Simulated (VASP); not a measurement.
Set up this calculation in VASP 6.6.1, as the native input.

```yaml
Task: single point
Functional: PBE
Potentials_or_basis: VASP PAW PBE potentials, release 64 (Si, B)
Cutoff: 500 eV
k_mesh: 6 × 6 × 4
Occupations: gaussian, width 0.1 eV
Spin: no spin polarisation
Dipole_correction: no
Further_INCAR_settings: ALGO = Normal; EDIFF = 1e-06; NBANDS = 20
```

The structure of SiB6 lies in POSCAR:

```
SiB6
1.0
    1.6638367167     -2.8868389057      0.0000000000
    1.6638367167      2.8868389057      0.0000000000
    0.0000000000      0.0000000000      5.9143612802
Si B
1 6
Direct
    0.5000000000      0.5000000000      0.5000000000
    0.0000000000      0.5000000000      0.2587337885
    0.5000000000      0.0000000000      0.7412662115
    0.5000000000      0.0000000000      0.2587337885
    0.0000000000      0.5000000000      0.7412662115
    0.3354935687      0.6645064313      0.0000000000
    0.6645064313      0.3354935687      0.0000000000
```

The cell was generated, and may not be a known phase.

The input as run:

INCAR

```
SYSTEM = SiB6
PREC     = Accurate       ! precision mode
ENCUT    = 500            ! plane-wave cutoff, eV
EDIFF    = 1E-6           ! SCF threshold, eV
ISMEAR   = 0              ! smearing method
SIGMA    = 0.1            ! smearing width, eV
LREAL    = .False.        ! projectors in reciprocal space
LASPH    = .True.         ! aspherical terms in the spheres
NELM     = 120            ! most SCF steps
ALGO     = Normal         ! electronic algorithm
ISIF     = 2              ! what is computed and relaxed
LWAVE    = .False.        ! write WAVECAR
LCHARG   = .True.         ! write CHGCAR
GGA      = PE             ! functional
LELF     = .True.         ! ELF
LVHAR    = .True.       
NBANDS   = 20             ! bands
GGA_COMPAT= .False.
```

KPOINTS

```
regular mesh
0
Gamma
  6 6 4
  0 0 0
```

Potentials or basis: VASP PAW PBE potentials, release 64 (Si, B).

Run with:

```bash
$ cat potpaw_PBE.64/Si/POTCAR potpaw_PBE.64/B/POTCAR > POTCAR
$ mpirun -np 1 vasp_std > vasp.out
```

Results of the run:

```
Pressure               : 0.4 GPa
Largest force          : 0.133 eV/Å
Band gap on the k mesh : zero (bands 11 and 12 overlap by 3.16 eV)
```

Caveat: the k points lie up to 0.36 Å⁻¹ apart, too coarse for converged energies and pressures of a metal.

Wall time 28 s on 1 thread of Intel Xeon 8481C, with other jobs on the host, peak memory 0.18 GiB.
